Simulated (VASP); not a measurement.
# V2N3 (P3m1) in VASP: further runs, part 2 of 2

VASP 6.6.1.

## Step 3: Single point, PBEsol (all N atoms moved +0.075 Å, as atom 3 along Cartesian [0 0 1])

The input, INCAR:

```
PREC = Accurate
ENCUT = 520
EDIFF = 1E-6
ISMEAR = 0
SIGMA = 0.15
LREAL = False
LASPH = True
NELM = 80
ALGO = Normal
ISIF = 2
LWAVE = False
LCHARG = False
GGA = PS
NBANDS = 28
```

The input, KPOINTS:

```
Automatic mesh
0
Gamma
  18 18 8
```

The input, POSCAR:

```
V2N3
1.0
    2.7797869938      0.0000000000      0.0000000000
   -1.3898934969      2.4073661537      0.0000000000
    0.0000000000      0.0000000000      6.1963538749
V N
2 3
Direct
    0.6666666667      0.3333333333      0.3021155180
    0.3333333333      0.6666666667      0.6978844820
    0.0000000000      0.0000000000      0.5121038923
    0.0000000000      0.0000000000      0.1195438038
    0.0000000000      0.0000000000      0.9046639808
```

Potentials or basis: VASP PAW PBE potentials, release 64 (V_sv, N).

Run with:

```
$ cat potpaw_PBE.64/V_sv/POTCAR potpaw_PBE.64/N/POTCAR > POTCAR
$ mpirun -np 1 vasp_std > vasp.out
```

Wall time 14 min (1 thread of Intel Xeon 8259CL, shared host); peak memory 0.36 GiB.

The run converged. Its results:

```
Free energy            : -49.7442 eV
Pressure               : 2.3 GPa
Largest force          : 2.110 eV/Å
Band gap on the k mesh : zero (an odd number of electrons rules out a gap without spin polarisation)
```

Forces on the atoms (eV/Å):
```
V    0.000  0.000  2.110
V    0.000  0.000  2.089
N    0.000  0.000 -1.204
N    0.000  0.000 -1.516
N    0.000  0.000 -1.479
```

Stress tensor (GPa, compression positive):
```
2.50 0.00 0.00
0.00 2.50 0.00
0.00 0.00 1.85
```

Levels at points of the mesh, in eV from the Fermi level:
```csv
k point,band 17,band 18,band 19,band 20,band 21,band 22,band 23,band 24
"(0.00, 0.00, 0.00)",-3.75,-1.98,-1.98,-0.59,0.39,0.39,1.18,2.07
"(0.50, 0.00, 0.00)",-3.91,-3.41,-1.32,-1.25,0.27,1.85,2.06,2.43
"(0.00, 0.00, 0.50)",-3.59,-1.36,-1.16,-1.16,0.21,0.21,1.17,1.31
"(0.50, 0.00, 0.50)",-4.75,-2.51,-1.66,-0.61,0.32,1.77,2.31,2.43
```

Caveat: the cell differs from its parent crystal (all N atoms moved +0.075 Å, as atom 3 along Cartesian [0 0 1]); the PAW data sets were made with another functional, which shifts forces and pressure a little; the run has no spin polarisation.

## Step 4: Single point, PBEsol (all N atoms moved -0.050 Å, as atom 3 along Cartesian [0 0 1])

The input, INCAR:

```
PREC = Accurate
ENCUT = 520
EDIFF = 1E-7
ISMEAR = 0
SIGMA = 0.15
LREAL = F
LASPH = T
NELM = 100
ALGO = Normal
ISIF = 2
LWAVE = F
LCHARG = F
GGA = PS
NBANDS = 28
```

The input, KPOINTS:

```
regular mesh
0
Gamma
  18 18 8
```

The input, POSCAR:

```
V2N3
1.0
    2.7797869938      0.0000000000      0.0000000000
   -1.3898934969      2.4073661537      0.0000000000
    0.0000000000      0.0000000000      6.1963538749
V N
2 3
Direct
    0.6666666667      0.3333333333      0.3021155180
    0.3333333333      0.6666666667      0.6978844820
    0.0000000000      0.0000000000      0.4919307385
    0.0000000000      0.0000000000      0.0993706500
    0.0000000000      0.0000000000      0.8844908270
```

Run with:

```
$ cat potpaw_PBE.64/V_sv/POTCAR potpaw_PBE.64/N/POTCAR > POTCAR
$ mpirun -np 1 vasp_std > vasp.out
```

Run time: 15 min. Hardware: 1 thread of Intel Xeon 8259CL, shared host; peak memory 0.36 GiB.

It converged, with:

```yaml
Free_energy: -49.8319 eV
Pressure: 1.5 GPa
Largest_force: 1.415 eV/Å
Band_gap_on_the_k_mesh: zero (an odd number of electrons rules out a gap without spin polarisation)
```

Forces on the atoms (eV/Å):
```
V    0.000  0.000 -1.415
V    0.000  0.000 -1.395
N    0.000  0.000  0.804
N    0.000  0.000  1.039
N    0.000  0.000  0.967
```

Levels at points of the mesh, in eV from the Fermi level:
```
           k point  band 18  band 19  band 20  band 21  band 22  band 23
(0.00, 0.00, 0.00)    -2.02    -2.02    -0.61     0.40     0.40     1.14
(0.50, 0.00, 0.00)    -3.40    -1.34    -1.27     0.26     1.86     2.07
(0.00, 0.00, 0.50)    -1.43    -1.17    -1.17     0.21     0.21     1.14
(0.50, 0.00, 0.50)    -2.43    -1.75    -0.61     0.32     1.78     2.32
```

Caveat: the cell differs from its parent crystal (all N atoms moved -0.050 Å, as atom 3 along Cartesian [0 0 1]); the PAW data sets were made with another functional, which shifts forces and pressure a little; the run has no spin polarisation.

## Step 5: Single point, PBEsol (all N atoms moved +0.025 Å, as atom 3 along Cartesian [0 0 1])

The input, INCAR:

```
SYSTEM = V2N3
ALGO = Normal
EDIFF = 1E-6
ENCUT = 520
GGA = PS
ISIF = 2
ISMEAR = 0
LASPH = .True.
LCHARG = .True.
LELF = .True.
LREAL = .False.
LVHAR = .True.
LWAVE = .False.
NBANDS = 28
NELM = 80
PREC = Accurate
SIGMA = 0.15
```

The input, KPOINTS:

```
k-points
0
Gamma
  18 18 8
  0 0 0
```

The input, POSCAR:

```
V2N3
1.0
    2.7797869938      0.0000000000      0.0000000000
   -1.3898934969      2.4073661537      0.0000000000
    0.0000000000      0.0000000000      6.1963538749
V N
2 3
Direct
    0.6666666667      0.3333333333      0.3021155180
    0.3333333333      0.6666666667      0.6978844820
    0.0000000000      0.0000000000      0.5040346308
    0.0000000000      0.0000000000      0.1114745423
    0.0000000000      0.0000000000      0.8965947193
```

Run with:

```
$ cat potpaw_PBE.64/V_sv/POTCAR potpaw_PBE.64/N/POTCAR > POTCAR
$ mpirun -np 1 vasp_std > vasp.out
```

Run time: 15 min. Hardware: 1 thread of Intel Xeon 8259CL, shared host; peak memory 0.36 GiB.

The run converged. Its results:

- Free energy: -49.8846 eV
- Pressure: 1.0 GPa
- Largest force: 0.727 eV/Å
- Band gap on the k mesh: zero (an odd number of electrons rules out a gap without spin polarisation)

Forces in eV/Å, atoms in the order of the input:
```
V    0.000  0.000  0.681
V    0.000  0.000  0.727
N    0.000  0.000 -0.403
N    0.000  0.000 -0.434
N    0.000  0.000 -0.571
```

Stress tensor (GPa, compression positive):
```
0.87 0.00 0.00
0.00 0.87 0.00
0.00 0.00 1.26
```

Levels at points of the mesh, in eV from the Fermi level:
```
           k point  band 17  band 18  band 19  band 20  band 21  band 22  band 23  band 24
(0.00, 0.00, 0.00)    -3.64    -2.04    -2.04    -0.62     0.40     0.40     1.12     2.10
(0.50, 0.00, 0.00)    -3.85    -3.40    -1.35    -1.28     0.26     1.87     2.08     2.48
(0.00, 0.00, 0.50)    -3.45    -1.48    -1.18    -1.18     0.21     0.21     1.12     1.33
(0.50, 0.00, 0.50)    -4.75    -2.36    -1.81    -0.61     0.32     1.78     2.33     2.48
```

Caveat: the cell differs from its parent crystal (all N atoms moved +0.025 Å, as atom 3 along Cartesian [0 0 1]); the PAW data sets were made with another functional, which shifts forces and pressure a little; the run has no spin polarisation.

## Step 6: Single point, PBEsol (all N atoms moved +0.087 Å, as atom 3 along Cartesian [0 0 1])

The input, INCAR:

```
SYSTEM = V2N3
ALGO     = Normal         ! electronic algorithm
EDIFF    = 1E-7           ! SCF threshold, eV
ENCUT    = 520            ! plane-wave cutoff, eV
GGA      = PS             ! functional
ISIF     = 2              ! what is computed and relaxed
ISMEAR   = 0              ! smearing method
LASPH    = .True.         ! aspherical terms in the spheres
LCHARG   = .True.         ! write CHGCAR
LELF     = .True.         ! ELF
LREAL    = .False.        ! projectors in reciprocal space
LVHAR    = .True.       
LWAVE    = .False.        ! write WAVECAR
NBANDS   = 28             ! bands
NELM     = 80             ! most SCF steps
PREC     = Accurate       ! precision mode
SIGMA    = 0.15           ! smearing width, eV
```

KPOINTS is that of step 5.

The input, POSCAR:

```
V2N3
1.0
    2.7797869938      0.0000000000      0.0000000000
   -1.3898934969      2.4073661537      0.0000000000
    0.0000000000      0.0000000000      6.1963538749
V N
2 3
Direct
    0.6666666667      0.3333333333      0.3021155180
    0.3333333333      0.6666666667      0.6978844820
    0.0000000000      0.0000000000      0.5141212077
    0.0000000000      0.0000000000      0.1215611192
    0.0000000000      0.0000000000      0.9066812962
```

Potentials or basis: VASP PAW PBE potentials, release 64 (V_sv, N).

Run with:

```
$ cat potpaw_PBE.64/V_sv/POTCAR potpaw_PBE.64/N/POTCAR > POTCAR
$ mpirun -np 1 vasp_std > vasp.out
```

Run time: 14 min. Hardware: 1 thread of Intel Xeon 8259CL, shared host; peak memory 0.36 GiB.

The run converged. Its results:

- Free energy: -49.6874 eV
- Pressure: 2.8 GPa
- Largest force: 2.467 eV/Å
- Band gap on the k mesh: zero (an odd number of electrons rules out a gap without spin polarisation)

Forces in eV/Å, atoms in the order of the input:
```
V    0.000  0.000  2.467
V    0.000  0.000  2.419
N    0.000  0.000 -1.403
N    0.000  0.000 -1.795
N    0.000  0.000 -1.688
```

Stress tensor (GPa, compression positive):
```
3.18 0.00 0.00
0.00 3.18 0.00
0.00 0.00 2.14
```

Levels at points of the mesh, in eV from the Fermi level:
| k point | band 18 | band 19 | band 20 | band 21 | band 22 | band 23 |
| --- | --- | --- | --- | --- | --- | --- |
| (0.00, 0.00, 0.00) | -1.96 | -1.96 | -0.57 | 0.39 | 0.39 | 1.20 |
| (0.50, 0.00, 0.00) | -3.41 | -1.31 | -1.24 | 0.27 | 1.84 | 2.06 |
| (0.00, 0.00, 0.50) | -1.31 | -1.15 | -1.15 | 0.21 | 0.21 | 1.18 |
| (0.50, 0.00, 0.50) | -2.56 | -1.61 | -0.61 | 0.32 | 1.77 | 2.31 |

Caveat: the cell differs from its parent crystal (all N atoms moved +0.087 Å, as atom 3 along Cartesian [0 0 1]); the PAW data sets were made with another functional, which shifts forces and pressure a little; the run has no spin polarisation.

## Step 7: Summary

| cell | gap on the mesh (eV) | pressure (GPa) | largest force (eV/Å) |
| --- | --- | --- | --- |
| as given, atomic positions A | none | 3.4 | 2.82 |
| as given, atomic positions B | none | 2.3 | 2.11 |
| as given, atomic positions C | none | 1.5 | 1.41 |
| as given, atomic positions D | none | 1.0 | 0.73 |
| as given, atomic positions E | none | 2.8 | 2.47 |

Alike in all rows: task single point; level PBEsol; potentials or basis VASP PAW PBE potentials, release 64 (V_sv, N); no spin polarisation; k mesh 18 × 18 × 8; cutoff (eV) 520; smearing gaussian 0.15 eV.

Caveats: the PAW data sets were made with another functional, which shifts forces and pressure a little; the run has no spin polarisation; the cell stands under pressure (at least some runs).

Absolute energies hang on the potentials; compare differences alone.
